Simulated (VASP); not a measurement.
## NaI: single point with PBE

The system is NaI.

```
Na I
1.0
     0.00000    2.78210    2.78210
     2.78210    0.00000    2.78210
     2.78210    2.78210    0.00000
Na I
1 1
Direct
  0.00000 0.00000 0.00000
  0.52500 0.50000 0.48500
```

```json
{
 "Program": "VASP 6.6.1",
 "Task": "single point",
 "Functional": "PBE",
 "Potentials or basis": "VASP PAW PBE potentials, release 64 (Na_pv, I)",
 "Cutoff": "500 eV",
 "k mesh": "2 × 2 × 2",
 "Occupations": "gaussian, width 0.01 eV",
 "Spin": "no spin polarisation",
 "Dipole correction": "no",
 "Further INCAR settings": "ALGO = Normal; EDIFF = 1e-06; NBANDS = 14"
}
```

- Pressure: 30.5 GPa
- Largest force: 0.446 eV/Å
- Band gap on the k mesh: 4.07 eV, indirect (least direct gap 5.47 eV)

Forces on the atoms (eV/Å):
```
Na  -0.215  0.143  0.364
I    0.215 -0.143 -0.364
```

Stress tensor (GPa, compression positive):
```
30.40  0.04  0.11
 0.04 30.29 -0.08
 0.11 -0.08 30.76
```

Levels at points of the mesh, in eV from the valence-band top:
| k point | band 5 | band 6 | band 7 | band 8 | band 9 | band 10 |
| --- | --- | --- | --- | --- | --- | --- |
| (0.00, 0.00, 0.00) | 0.00 | 0.00 | 0.00 | 5.47 | 7.44 | 7.44 |
| (0.50, 0.00, 0.00) | -4.48 | -0.76 | -0.76 | 4.94 | 7.47 | 7.47 |
| (0.00, 0.50, 0.00) | -4.48 | -0.76 | -0.76 | 4.93 | 7.47 | 7.47 |
| (0.00, 0.00, 0.50) | -4.48 | -0.76 | -0.76 | 4.93 | 7.47 | 7.47 |
| (0.50, 0.50, 0.50) | -4.48 | -0.76 | -0.76 | 4.93 | 7.47 | 7.47 |
| (0.50, 0.50, 0.00) | -4.00 | -1.66 | -1.66 | 4.07 | 4.50 | 12.94 |
| (0.00, 0.50, 0.50) | -4.00 | -1.66 | -1.66 | 4.07 | 4.50 | 12.93 |
| (0.50, 0.00, 0.50) | -4.00 | -1.66 | -1.66 | 4.07 | 4.50 | 12.93 |

Wall time 19 s on 1 thread of Intel Xeon 8259CL, on a shared host, peak memory 0.16 GiB.

Caveat: the k points lie up to 0.98 Å⁻¹ apart; spin-orbit coupling is left out, which moves the levels of the heavy elements. A k mesh can miss the band edges.
